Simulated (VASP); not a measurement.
# O (Pm-3m) in VASP: notebook, part 2 of 2

VASP 6.6.1. The steps go on from the part before.

### Step 3. Relaxation of cell and atoms, PBE

This run uses another cell than the first one, of 11.88 Å³/atom.

INCAR reads:

```
ALGO     = Normal         # electronic algorithm
EDIFF    = 1E-7           # SCF threshold, eV
EDIFFG   = -0.005         # ionic threshold
ENCUT    = 600            # plane-wave cutoff, eV
GGA      = PE             # functional
GGA_COMPAT= False        
IBRION   = 2              # ionic algorithm
ISIF     = 3              # what is computed and relaxed
ISMEAR   = -1             # smearing method
LASPH    = True           # aspherical terms in the spheres
LCHARG   = False          # write CHGCAR
LREAL    = False          # projectors in reciprocal space
LWAVE    = False          # write WAVECAR
NELM     = 120            # most SCF steps
NELMIN   = 4            
NSW      = 60             # ionic steps
PREC     = Accurate       # precision mode
SIGMA    = 0.1            # smearing width, eV
```

KPOINTS reads:

```
k-points
0
Gamma
  18 18 18
```

POSCAR reads:

```
O
1.0
    2.2817714765      0.0000000000      0.0000000000
    0.0000000000      2.2817714765      0.0000000000
    0.0000000000      0.0000000000      2.2817714765
O
1
Direct
    0.0000000000      0.0000000000      0.0000000000
```

Potentials or basis: VASP PAW PBE potentials, release 64 (O).

Launch:

```
$ cat potpaw_PBE.64/O/POTCAR > POTCAR
$ mpirun -np 1 vasp_std > vasp.out
```

OUTCAR:

```text
EDIFF = 1E-7
   EDIFFG = -0.005
   ENCUT = 600
   GGA = PE
   IBRION = 2
   ISIF = 3
   ISMEAR = -1
   LASPH = True
   LREAL = False
   NELM = 120
   NELMIN = 4
   NSW = 60
   PREC = Accurate

 ion  position               nearest neighbor table
   1  0.000  0.000  0.000-

  LATTYP: Found a simple cubic cell.
 ALAT       =     2.2817714765

  Lattice vectors:

 A1 = (   2.2817714765,   0.0000000000,   0.0000000000)
 A2 = (   0.0000000000,   2.2817714765,   0.0000000000)
 A3 = (   0.0000000000,   0.0000000000,   2.2817714765)

Analysis of symmetry for initial positions (statically):
=====================================================================
 Subroutine PRICEL returns:
 Original cell was already a primitive cell.

 Routine SETGRP: Setting up the symmetry group for a
 simple cubic supercell.

 Subroutine GETGRP returns: Found 48 space group operations
 (whereof 48 operations were pure point group operations)
 out of a pool of 48 trial point group operations.

The static configuration has the point symmetry O_h .

Analysis of symmetry for dynamics (positions and initial velocities):
=====================================================================
 Subroutine PRICEL returns:
 Original cell was already a primitive cell.

 Routine SETGRP: Setting up the symmetry group for a
 simple cubic supercell.

 Subroutine GETGRP returns: Found 48 space group operations
 (whereof 48 operations were pure point group operations)
 out of a pool of 48 trial point group operations.

The dynamic configuration has the point symmetry O_h .

 Subroutine INISYM returns: Found 48 space group operations
 (whereof 48 operations are pure point group operations),
 and found     1 'primitive' translations

----------------------------------------------------------------------------------------

                                     Primitive cell

  volume of cell :      11.8800

  direct lattice vectors                    reciprocal lattice vectors
     2.281771476  0.000000000  0.000000000     0.438255982  0.000000000  0.000000000
     0.000000000  2.281771476  0.000000000     0.000000000  0.438255982  0.000000000
     0.000000000  0.000000000  2.281771476     0.000000000  0.000000000  0.438255982

  length of vectors
     2.281771476  2.281771476  2.281771476     0.438255982  0.438255982  0.438255982

  position of ions in fractional coordinates (direct lattice)
     0.000000000  0.000000000  0.000000000

  ion indices of the primitive-cell ions
   primitive index   ion index
                 1           1

----------------------------------------------------------------------------------------

 KPOINTS: k-points

Automatic generation of k-mesh.
 Grid dimensions read from file:
 generate k-points for:   18   18   18

 Generating k-lattice:

  Cartesian coordinates                     Fractional coordinates (reciprocal lattice)
     0.024347555  0.000000000  0.000000000     0.055555556  0.000000000  0.000000000
     0.000000000  0.024347555  0.000000000     0.000000000  0.055555556  0.000000000
     0.000000000  0.000000000  0.024347555     0.000000000  0.000000000  0.055555556

  Length of vectors
     0.024347555  0.024347555  0.024347555

  Shift w.r.t. Gamma in fractional coordinates (k-lattice)
     0.000000000  0.000000000  0.000000000

 Subroutine IBZKPT returns following result:
 ===========================================

 Found    220 irreducible k-points:

 Following reciprocal coordinates:
            Coordinates               Weight
  0.000000  0.000000  0.000000      1.000000
  0.055556  0.000000  0.000000      6.000000
  0.111111  0.000000  0.000000      6.000000
  0.166667  0.000000  0.000000      6.000000
  0.222222  0.000000  0.000000      6.000000
  0.277778  0.000000  0.000000      6.000000
[... 16 lines left out ...]
  0.277778  0.111111  0.000000     24.000000
  0.333333  0.111111  0.000000     24.000000
 [... further k-points ...]
   k-points           NKPTS =    220   k-points in BZ     NKDIM =    220   number of bands    NBANDS=      7
   number of dos      NEDOS =    301   number of ions     NIONS =      1
   total plane-waves  NPLWV =   5832
   dimension x,y,z NGX =    18 NGY =   18 NGZ =   18
   dimension x,y,z NGXF=    36 NGYF=   36 NGZF=   36
   ions per type =               1
   NGX,Y,Z   is equivalent  to a cutoff of  13.11, 13.11, 13.11 a.u.
   NGXF,Y,Z  is equivalent  to a cutoff of  26.23, 26.23, 26.23 a.u.
 SYSTEM =  unknown system
   PREC   = accura    normal or accurate (medium, high low for compatibility)
   ISTART =      0    job   : 0-new  1-cont  2-samecut
   ICHARG =      2    charge: 1-file 2-atom 10-const
   ISPIN  =      1    spin polarized calculation?
   LNONCOLLINEAR =      F non collinear calculations
   LSORBIT =      F    spin-orbit coupling
   LASPH  =      T    aspherical Exc in radial PAW
   ENCUT  =  600.0 eV  44.10 Ry    6.64 a.u.   4.56  4.56  4.56*2*pi/ulx,y,z
   NELM   =    120;   NELMIN=  4; NELMDL= -5     # of ELM steps
   EDIFF  = 0.1E-06   stopping-criterion for ELM
   LREAL  =      F    real-space projection
   EDIFFG = -.5E-02   stopping-criterion for IOM
   NSW    =     60    number of steps for IOM
   IBRION =      2    ionic relax: 0-MD 1-quasi-New 2-CG
   NFREE  =      1    steps in history (QN), initial steepest desc. (CG)
   ISIF   =      3    stress and relaxation
   ISYM   =      2    0-nonsym 1-usesym 2-fastsym
   POTIM  = 0.5000    time-step for ionic-motion
   TEBEG  =    0.0;   TEEND  =   0.0 temperature during run
   PSTRESS=    0.0 pullay stress
   NELECT =       6.0000    total number of electrons
   NUPDOWN=      -1.0000    fix difference up-down
   EMIN   =  10.00;   EMAX   =-10.00  energy-range for DOS
   EFERMI =   0.00;   METHOD = LEGACY
   ISMEAR =    -1;   SIGMA  =   0.10  broadening in eV -4-tet -1-fermi 0-gaus
   EFERMI_NEDOS =   21; number of points for ismear=-14 and -15
   IALGO  =     38    algorithm
   IMIX   =      4    mixing-type and parameters
     AMIX     =   0.40;   BMIX     =  1.00
     AMIX_MAG =   1.60;   BMIX_MAG =  1.00
  volume/ion in A,a.u.               =      11.88        80.17
  Fermi-wavevector in a.u.,A,eV,Ry     =   1.303726  2.463686 23.125854  1.699702
  Thomas-Fermi vector in A             =   2.434709
   LORBIT       =      0    0 simple, 1 ext, 2 COOP (PROOUT), +10 PAW based schemes
   GGA     = PE    functional components
   LHFCALC =     F    Hartree Fock is set to
   AEXX    =    0.0000 exact exchange contribution
   IVDW    =     0    specifies the selected vdW correction
   LEPSILON=     F    determine dielectric tensor
   LRPA    =     F    only Hartree local field effects (RPA)
 conjugate gradient relaxation of ions
 non-spin polarized calculation
  energy-cutoff  :      600.00
  volume of cell :       11.88
 maximum number of plane-waves:       432
   NGX =  9   NGY =  9   NGZ =  9

--------------------------------------- Ionic step        1  -------------------------------------------

 number of electron       6.0000005 magnetization

 Free energy of the ion-electron system (eV)
  ---------------------------------------------------
  ext. energy  EPLUGINS =         0.00000000
  ---------------------------------------------------
  free energy    TOTEN  =        -2.65405730 eV

  energy without entropy =       -2.61983098  energy(sigma->0) =       -2.63694414

 E-fermi :  -1.8278     XC(G=0):  -9.7422

 val. band max:       -1.8336870182   @ k =   0.1111   0.0556   0.0556
 cond. band min:      -1.8232009099   @ k =   0.3889   0.1667   0.1111
 fundamental gap:      0.0104861083
 Fermi energy:        -1.8278038984

 k-point     1 :       0.0000    0.0000    0.0000
  band No.  band energies     occupation
      1     -20.3389      2.00000
      2      -1.1483      0.00224
      3      -1.1483      0.00224
      4      -1.1483      0.00224
      5      10.3337      0.00000
      6      22.6301      0.00000
      7      22.6301      0.00000
[... 367 lines left out ...]
  energy  without entropy=       -3.1170913023  energy(sigma->0) =       -3.12833807

--------------------------------------- Ionic step        5  -------------------------------------------

 number of electron       6.0000001 magnetization

 Free energy of the ion-electron system (eV)
  ---------------------------------------------------
  ext. energy  EPLUGINS =         0.00000000
  ---------------------------------------------------
  free energy    TOTEN  =        -3.13959506 eV

  energy without entropy =       -3.11705676  energy(sigma->0) =       -3.12832591

 E-fermi :   2.5773     XC(G=0): -11.8799

 val. band max:        2.5680753529   @ k =   0.4444   0.3889   0.2222
 cond. band min:       2.5914365859   @ k =   0.3889   0.1667   0.1111
 fundamental gap:      0.0233612330
 Fermi energy:         2.5772567956

 k-point     1 :       0.0000    0.0000    0.0000
  band No.  band energies     occupation
      1     -19.5952      2.00000
      2       3.6287      0.00005
      3       3.6287      0.00005
      4       3.6287      0.00005
      5      18.5019      0.00000
      6      29.6400      0.00000
      7      29.6400      0.00000
[... 258 lines left out ...]
  FREE ENERGIE OF THE ION-ELECTRON SYSTEM (eV)
  ---------------------------------------------------
  free  energy   TOTEN  =        -3.1395950587 eV

  energy  without entropy=       -3.1170567583  energy(sigma->0) =       -3.12832591

 reached required accuracy - stopping structural energy minimisation
```

Run time: 24 s. Hardware: 1 thread of Intel Xeon (Emerald Rapids), shared host; peak memory 0.13 GiB.

What came out:

```
Free energy                           : -3.1396 eV
Relaxed volume                        : 7.96 Å³/atom
Relaxed cell                          : a = 1.997 Å, b = 1.997 Å, c = 1.997 Å, α = 90.00°, β = 90.00°, γ = 90.00°
Space group after relaxing (to 0.1 Å) : Pm-3m (No. 221)
Energy gained by relaxing             : 485.5 meV/atom
Ionic steps                           : 5
Pressure after relaxing               : -0.1 GPa
Band gap on the k mesh                : zero (bands 3 and 4 overlap by 5.59 eV)
```

The path:
```csv
step,energy change (eV),largest force (eV/Å),pressure (GPa),volume (Å³)
1,0.0000,0.0000,-26.53,11.88
2,-0.4445,0.0000,-14.02,8.81
3,-0.4851,0.0000,-1.71,8.04
4,-0.4855,0.0000,0.29,7.94
5,-0.4855,0.0000,-0.10,7.96
```

Final structure:
```
O
1.0
     1.99673    0.00000    0.00000
     0.00000    1.99673    0.00000
     0.00000    0.00000    1.99673
O
1
Cartesian
  1.9967 1.9967 0.0000
```

Levels at points of the mesh, in eV from the Fermi level:
| k point | band 1 | band 2 | band 3 | band 4 | band 5 | band 6 | band 7 |
| --- | --- | --- | --- | --- | --- | --- | --- |
| (0.00, 0.00, 0.00) | -22.17 | 1.05 | 1.05 | 1.05 | 15.92 | 27.06 | 27.06 |
| (0.50, 0.00, 0.00) | -18.78 | -8.13 | 2.03 | 2.03 | 21.05 | 25.37 | 32.95 |
| (0.50, 0.50, 0.00) | -15.83 | -5.50 | -5.50 | 2.83 | 13.59 | 30.85 | 30.85 |
| (0.50, 0.50, 0.50) | -13.19 | -3.56 | -3.56 | -3.56 | 20.85 | 20.85 | 20.85 |

Caveat: the volume moved by over 15 % at a fixed basis, so the end points are rough.

### Step 4. Single point, PBE (6.78 Å³/atom)

This run uses another cell than the first one, of 6.78 Å³/atom.

INCAR reads:

```
SYSTEM = O
PREC = Accurate ; ENCUT = 600
EDIFF = 1E-6 ; ISMEAR = -1
SIGMA = 0.1 ; LREAL = .False.
LASPH = .True. ; NELM = 120
ALGO = Normal ; ISIF = 2
LWAVE = .False. ; LCHARG = .False.
GGA = PE ; NBANDS = 9
GGA_COMPAT = .False.
```

KPOINTS reads:

```
regular mesh
0
Gamma
  18 18 18
  0 0 0
```

POSCAR reads:

```
O
1.0
    1.8925979636      0.0000000000      0.0000000000
    0.0000000000      1.8925979636      0.0000000000
    0.0000000000      0.0000000000      1.8925979636
O
1
Direct
    0.0000000000      0.0000000000      0.0000000000
```

Launch:

```
$ cat potpaw_PBE.64/O/POTCAR > POTCAR
$ mpirun -np 1 vasp_std > vasp.out
```

It took 6.5 s on 1 thread of Intel Xeon (Emerald Rapids), shared host; peak memory 0.12 GiB.

The run converged. Its results:

```yaml
Free_energy: -2.9981 eV
Pressure: 39.5 GPa
Band_gap_on_the_k_mesh: zero (bands 3 and 4 overlap by 6.86 eV)
```

Levels at points of the mesh, in eV from the Fermi level:
```
           k point  band 1  band 2  band 3  band 4  band 5  band 6  band 7
(0.00, 0.00, 0.00)  -24.31    1.21    1.21    1.21   17.95   28.07   28.07
(0.50, 0.00, 0.00)  -19.93  -10.07    2.45    2.45   22.76   28.21   34.65
(0.50, 0.50, 0.00)  -16.03   -6.82   -6.82    3.47   13.05   33.66   33.66
(0.50, 0.50, 0.50)  -12.51   -4.40   -4.40   -4.40   21.14   21.14   21.14
```

Caveat: the cell stands under pressure.

### Step 5. Summary

| task | cell | gap on the mesh (eV) | pressure (GPa) |
| --- | --- | --- | --- |
| single point | a = 1.815 Å, 1 atom | none | 92.4 |
| relaxation of cell and atoms | relaxed from a = 2.282 Å, 1 atom | none | -0.1 |
| single point | a = 1.893 Å, 1 atom | none | 39.5 |

Alike in all rows: level PBE; potentials or basis VASP PAW PBE potentials, release 64 (O); no spin polarisation; k mesh 18 × 18 × 18; cutoff (eV) 600; smearing fermi-dirac 0.1 eV.

Caveats: the cell stands under pressure (at least some runs); the volume moved by over 15 % at a fixed basis, so the end points are rough (at least some runs).

Total energies depend on the potentials used, so only differences within one code and one set of settings carry meaning.

The gap in the log of VASP goes by the Fermi energy; the results here count the filled bands.